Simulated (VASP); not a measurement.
# Sb5O (F-43m) in VASP: a series of runs

Runs on Sb5O. Level: PBE. Tasks: single point, relaxation of cell and atoms.

All numbers are computed with VASP 6.6.1; they aren't measurements. Logs are shortened: lines on timing, memory, paths and dates and some standing lists are left out, and cuts for length are marked.

### 1 The cell of the first run

It takes space group F-43m (No. 216, cubic). The conventional cell has a = 8.622 Å, b = 8.622 Å, c = 8.622 Å, α = 90.00°, β = 90.00°, γ = 90.00°. Sb (site symmetry -43m) has 12 Sb at 3.58 Å and 4 O at 3.73 Å within 4.7 Å. Within 3.9 Å of Sb (site symmetry 3m) lie 9 Sb at 3.00 to 3.58 Å and 3 O at 3.57 Å. O (site symmetry -43m) has 16 Sb at 3.57 to 3.73 Å within 4.7 Å.

The cell was generated, and may not be a known phase.

### 2 Single point, PBE

INCAR reads:

```
PREC     = Accurate       # precision mode
ENCUT    = 520            # plane-wave cutoff, eV
EDIFF    = 1E-7           # SCF threshold, eV
ISMEAR   = 0              # smearing method
SIGMA    = 0.1            # smearing width, eV
LREAL    = False          # projectors in reciprocal space
LASPH    = True           # aspherical terms in the spheres
NELM     = 100            # most SCF steps
ALGO     = Normal         # electronic algorithm
ISIF     = 2              # what is computed and relaxed
LWAVE    = False          # write WAVECAR
LCHARG   = False          # write CHGCAR
GGA      = PE             # functional
NBANDS   = 24             # bands
```

KPOINTS reads:

```
regular mesh
0
Gamma
  8 8 8
```

POSCAR reads:

```
Sb5O
1.0
    0.0000000000      4.3109896809      4.3109896809
    4.3109896809      0.0000000000      4.3109896809
    4.3109896809      4.3109896809      0.0000000000
Sb O
5 1
Direct
    0.7500000000      0.7500000000      0.7500000000
    0.3729903437      0.3729903437      0.8810289688
    0.3729903437      0.8810289688      0.3729903437
    0.8810289688      0.3729903437      0.3729903437
    0.3729903437      0.3729903437      0.3729903437
    0.0000000000      0.0000000000      0.0000000000
```

Potentials or basis: VASP PAW PBE potentials, release 64 (Sb, O).

Started as:

```
$ cat potpaw_PBE.64/Sb/POTCAR potpaw_PBE.64/O/POTCAR > POTCAR
$ mpirun -np 1 vasp_std > vasp.out
```

OUTCAR:

```text
PREC = Accurate
   ENCUT = 520
   EDIFF = 1E-7
   ISMEAR = 0
   LREAL = False
   LASPH = True
   NELM = 100
   ISIF = 2
   GGA = PE

 ion  position               nearest neighbor table
   1  0.750  0.750  0.750-   2 3.58   3 3.58   2 3.58   4 3.58   3 3.58   4 3.58   5 3.58   5 3.58
                             5 3.58   2 3.58   3 3.58   4 3.58
   2  0.373  0.373  0.881-   3 3.00   4 3.00   5 3.00   3 3.10   4 3.10   5 3.10   1 3.58   1 3.58
                             1 3.58
   3  0.373  0.881  0.373-   2 3.00   4 3.00   5 3.00   4 3.10   2 3.10   5 3.10   1 3.58   1 3.58
                             1 3.58
   4  0.881  0.373  0.373-   2 3.00   3 3.00   5 3.00   3 3.10   2 3.10   5 3.10   1 3.58   1 3.58
                             1 3.58
   5  0.373  0.373  0.373-   2 3.00   3 3.00   4 3.00   4 3.10   3 3.10   2 3.10   1 3.58   1 3.58
                             1 3.58
   6  0.000  0.000  0.000-

  LATTYP: Found a face centered cubic cell.
 ALAT       =     8.6219793618

  Lattice vectors:

 A1 = (   0.0000000000,   4.3109896809,   4.3109896809)
 A2 = (   4.3109896809,   0.0000000000,   4.3109896809)
 A3 = (   4.3109896809,   4.3109896809,   0.0000000000)

Analysis of symmetry for initial positions (statically):
=====================================================================
 Subroutine PRICEL returns:
 Original cell was already a primitive cell.

 Routine SETGRP: Setting up the symmetry group for a
 face centered cubic supercell.

 Subroutine GETGRP returns: Found 24 space group operations
 (whereof 24 operations were pure point group operations)
 out of a pool of 48 trial point group operations.

The static configuration has the point symmetry T_d .

Analysis of symmetry for dynamics (positions and initial velocities):
=====================================================================
 Subroutine PRICEL returns:
 Original cell was already a primitive cell.

 Routine SETGRP: Setting up the symmetry group for a
 face centered cubic supercell.

 Subroutine GETGRP returns: Found 24 space group operations
 (whereof 24 operations were pure point group operations)
 out of a pool of 48 trial point group operations.

The dynamic configuration has the point symmetry T_d .

 Subroutine INISYM returns: Found 24 space group operations
 (whereof 24 operations are pure point group operations),
 and found     1 'primitive' translations

----------------------------------------------------------------------------------------

                                     Primitive cell

  volume of cell :     160.2363

  direct lattice vectors                    reciprocal lattice vectors
     0.000000000  4.310989681  4.310989681    -0.115982648  0.115982648  0.115982648
     4.310989681  0.000000000  4.310989681     0.115982648 -0.115982648  0.115982648
     4.310989681  4.310989681  0.000000000     0.115982648  0.115982648 -0.115982648

  length of vectors
     6.096660074  6.096660074  6.096660074     0.200887840  0.200887840  0.200887840

  position of ions in fractional coordinates (direct lattice)
     0.750000000  0.750000000  0.750000000
     0.372990344  0.372990344  0.881028969
     0.372990344  0.881028969  0.372990344
     0.881028969  0.372990344  0.372990344
     0.372990344  0.372990344  0.372990344
     0.000000000  0.000000000  0.000000000

  ion indices of the primitive-cell ions
   primitive index   ion index
                 1           1
                 2           2
                 3           3
                 4           4
                 5           5
                 6           6

----------------------------------------------------------------------------------------

 KPOINTS: regular mesh

Automatic generation of k-mesh.
 Grid dimensions read from file:
 generate k-points for:    8    8    8

 Generating k-lattice:

  Cartesian coordinates                     Fractional coordinates (reciprocal lattice)
    -0.014497831  0.014497831  0.014497831     0.125000000  0.000000000  0.000000000
     0.014497831 -0.014497831  0.014497831     0.000000000  0.125000000  0.000000000
     0.014497831  0.014497831 -0.014497831     0.000000000  0.000000000  0.125000000

  Length of vectors
     0.025110980  0.025110980  0.025110980

  Shift w.r.t. Gamma in fractional coordinates (k-lattice)
     0.000000000  0.000000000  0.000000000

 Subroutine IBZKPT returns following result:
 ===========================================

 Found     29 irreducible k-points:

 Following reciprocal coordinates:
            Coordinates               Weight
  0.000000  0.000000  0.000000      1.000000
  0.125000  0.000000  0.000000      8.000000
  0.250000  0.000000  0.000000      8.000000
  0.375000  0.000000  0.000000      8.000000
  0.500000  0.000000  0.000000      4.000000
  0.125000  0.125000  0.000000      6.000000
[... 16 lines left out ...]
  0.500000  0.250000  0.125000     48.000000
 -0.375000  0.250000  0.125000     24.000000
 [... further k-points ...]
   k-points           NKPTS =     29   k-points in BZ     NKDIM =     29   number of bands    NBANDS=     24
   number of dos      NEDOS =    301   number of ions     NIONS =      6
   total plane-waves  NPLWV = 110592
   dimension x,y,z NGX =    48 NGY =   48 NGZ =   48
   dimension x,y,z NGXF=    96 NGYF=   96 NGZF=   96
   ions per type =               5   1
   NGX,Y,Z   is equivalent  to a cutoff of  13.09, 13.09, 13.09 a.u.
   NGXF,Y,Z  is equivalent  to a cutoff of  26.18, 26.18, 26.18 a.u.
 SYSTEM =  unknown system
   PREC   = accura    normal or accurate (medium, high low for compatibility)
   ISTART =      0    job   : 0-new  1-cont  2-samecut
   ICHARG =      2    charge: 1-file 2-atom 10-const
   ISPIN  =      1    spin polarized calculation?
   LNONCOLLINEAR =      F non collinear calculations
   LSORBIT =      F    spin-orbit coupling
   LASPH  =      T    aspherical Exc in radial PAW
   ENCUT  =  520.0 eV  38.22 Ry    6.18 a.u.  11.34 11.34 11.34*2*pi/ulx,y,z
   NELM   =    100;   NELMIN=  2; NELMDL= -5     # of ELM steps
   EDIFF  = 0.1E-06   stopping-criterion for ELM
   LREAL  =      F    real-space projection
   EDIFFG = 0.1E-05   stopping-criterion for IOM
   NSW    =      0    number of steps for IOM
   IBRION =     -1    ionic relax: 0-MD 1-quasi-New 2-CG
   NFREE  =      0    steps in history (QN), initial steepest desc. (CG)
   ISIF   =      2    stress and relaxation
   ISYM   =      2    0-nonsym 1-usesym 2-fastsym
   POTIM  = 0.5000    time-step for ionic-motion
   TEBEG  =    0.0;   TEEND  =   0.0 temperature during run
   PSTRESS=    0.0 pullay stress
   NELECT =      31.0000    total number of electrons
   NUPDOWN=      -1.0000    fix difference up-down
   EMIN   =  10.00;   EMAX   =-10.00  energy-range for DOS
   EFERMI =   0.00;   METHOD = LEGACY
   ISMEAR =     0;   SIGMA  =   0.10  broadening in eV -4-tet -1-fermi 0-gaus
   EFERMI_NEDOS =   21; number of points for ismear=-14 and -15
   IALGO  =     38    algorithm
   IMIX   =      4    mixing-type and parameters
     AMIX     =   0.40;   BMIX     =  1.00
     AMIX_MAG =   1.60;   BMIX_MAG =  1.00
  volume/ion in A,a.u.               =      26.71       180.22
  Fermi-wavevector in a.u.,A,eV,Ry     =   0.946837  1.789262 12.197619  0.896500
  Thomas-Fermi vector in A             =   2.074873
   LORBIT       =      0    0 simple, 1 ext, 2 COOP (PROOUT), +10 PAW based schemes
   GGA     = PE    functional components
   LHFCALC =     F    Hartree Fock is set to
   AEXX    =    0.0000 exact exchange contribution
   IVDW    =     0    specifies the selected vdW correction
   LEPSILON=     F    determine dielectric tensor
   LRPA    =     F    only Hartree local field effects (RPA)
 non-spin polarized calculation
 Gauss-broadening in eV      SIGMA  =   0.10
  energy-cutoff  :      520.00
  volume of cell :      160.24
 maximum number of plane-waves:      4338
 NGX is ok and might be reduce to    48

 number of electron      30.9999998 magnetization

 Free energy of the ion-electron system (eV)
  ---------------------------------------------------
  ext. energy  EPLUGINS =         0.00000000
  ---------------------------------------------------
  free energy    TOTEN  =       -21.72951923 eV

  energy without entropy =      -21.69301381  energy(sigma->0) =      -21.71126652

 E-fermi :   6.3822     XC(G=0):  -9.6591

 val. band max:        6.3794661084   @ k =  -0.2500   0.5000   0.2500
 cond. band min:       6.4037825294   @ k =  -0.3750   0.3750   0.1250
 fundamental gap:      0.0243164209
 Fermi energy:         6.3822462297

 k-point     1 :       0.0000    0.0000    0.0000
  band No.  band energies     occupation
      1      -8.7928      2.00000
      2      -6.3248      2.00000
      3      -2.0673      2.00000
      4      -1.3663      2.00000
      5      -1.3663      2.00000
      6      -1.3663      2.00000
[... 16 lines left out ...]
     23      11.9594      0.00000
     24      11.9594      0.00000

 k-point     2 :       0.1250    0.0000    0.0000
  band No.  band energies     occupation
      1      -8.7884      2.00000
      2      -6.2567      2.00000
      3      -2.3501      2.00000
      4      -1.7242      2.00000
      5      -1.4105      2.00000
      6      -1.4105      2.00000
[... 16 lines left out ...]
     23      11.5649      0.00000
     24      11.8413      0.00000

 k-point     3 :       0.2500    0.0000    0.0000
  band No.  band energies     occupation
      1      -8.7778      2.00000
      2      -6.0581      2.00000
      3      -3.1282      2.00000
      4      -1.9518      2.00000
      5      -1.5077      2.00000
      6      -1.5077      2.00000
[... 16 lines left out ...]
     23      11.7411      0.00000
     24      11.7411      0.00000
[... 514 lines left out ...]
 k-point    23 :       0.5000    0.2500    0.1250
  band No.  band energies     occupation
      1      -8.7631      2.00000
      2      -5.5789      2.00000
      3      -3.9606      2.00000
      4      -2.7945      2.00000
      5      -1.7491      2.00000
      6      -1.3355      2.00000
[... 16 lines left out ...]
     23      10.4062      0.00000
     24      10.9157      0.00000

 k-point    24 :      -0.3750    0.2500    0.1250
  band No.  band energies     occupation
      1      -8.7601      2.00000
      2      -5.3816      2.00000
      3      -4.2700      2.00000
      4      -2.8773      2.00000
      5      -1.7892      2.00000
      6      -1.2943      2.00000
[... 16 lines left out ...]
     23      10.2958      0.00000
     24      10.7957      0.00000

 [... further k-points ...]

------------------------ aborting loop because EDIFF is reached ----------------------------------------

  FORCE on cell =-STRESS in cart. coord.  units (eV):
  Direction    XX          YY          ZZ          XY          YZ          ZX
  --------------------------------------------------------------------------------------
  -------------------------------------------------------------------------------------
  Total       -0.0814467     -0.0814467     -0.0814467      0.0000000     -0.0000000      0.0000000
  in kB       -0.8143725     -0.8143725     -0.8143725      0.0000000     -0.0000000      0.0000000
  external PRESSURE =      -0.8143725 kB  Pullay stress =       0.0000000 kB

 VOLUME and BASIS-vectors are now :
 -----------------------------------------------------------------------------
  energy-cutoff  :      520.00
  volume of cell :      160.24
      direct lattice vectors                 reciprocal lattice vectors
     0.000000000  4.310989681  4.310989681    -0.115982648  0.115982648  0.115982648
     4.310989681  0.000000000  4.310989681     0.115982648 -0.115982648  0.115982648
     4.310989681  4.310989681  0.000000000     0.115982648  0.115982648 -0.115982648

 POSITION                                       TOTAL-FORCE (eV/Angst)
 -----------------------------------------------------------------------------------
      6.46648      6.46648      6.46648        -0.000000     -0.000000     -0.000000
      5.40606      5.40606      3.21592        -0.007298     -0.007298      0.007298
      5.40606      3.21592      5.40606        -0.007298      0.007298     -0.007298
      3.21592      5.40606      5.40606         0.007298     -0.007298     -0.007298
      3.21592      3.21592      3.21592         0.007298      0.007298      0.007298
      0.00000      0.00000      0.00000        -0.000000     -0.000000     -0.000000
 -----------------------------------------------------------------------------------
    total drift:                                0.000000      0.000000      0.000000

  FREE ENERGIE OF THE ION-ELECTRON SYSTEM (eV)
  ---------------------------------------------------
  free  energy   TOTEN  =       -21.7295192347 eV

  energy  without entropy=      -21.6930138108  energy(sigma->0) =      -21.71126652
```

Run time: 2.7 min. Hardware: 1 thread of Intel Xeon 8481C, shared host; peak memory 0.36 GiB.

What came out:

```
Free energy            : -21.7295 eV
Pressure               : -0.1 GPa
Largest force          : 0.013 eV/Å
Band gap on the k mesh : zero (an odd number of electrons rules out a gap without spin polarisation)
```

Forces in eV/Å, atoms in the order of the input:
```
Sb   0.000  0.000  0.000
Sb  -0.007 -0.007  0.007
Sb  -0.007  0.007 -0.007
Sb   0.007 -0.007 -0.007
Sb   0.007  0.007  0.007
O    0.000  0.000  0.000
```

Caveat: spin-orbit coupling is left out, which moves the levels of the heavy elements; an odd number of electrons without spin polarisation forces a metal; a magnetic or distorted state may lie lower.

(Continued in part 2 of 2.)

The gap in the log of VASP goes by the Fermi energy; the results here count the filled bands.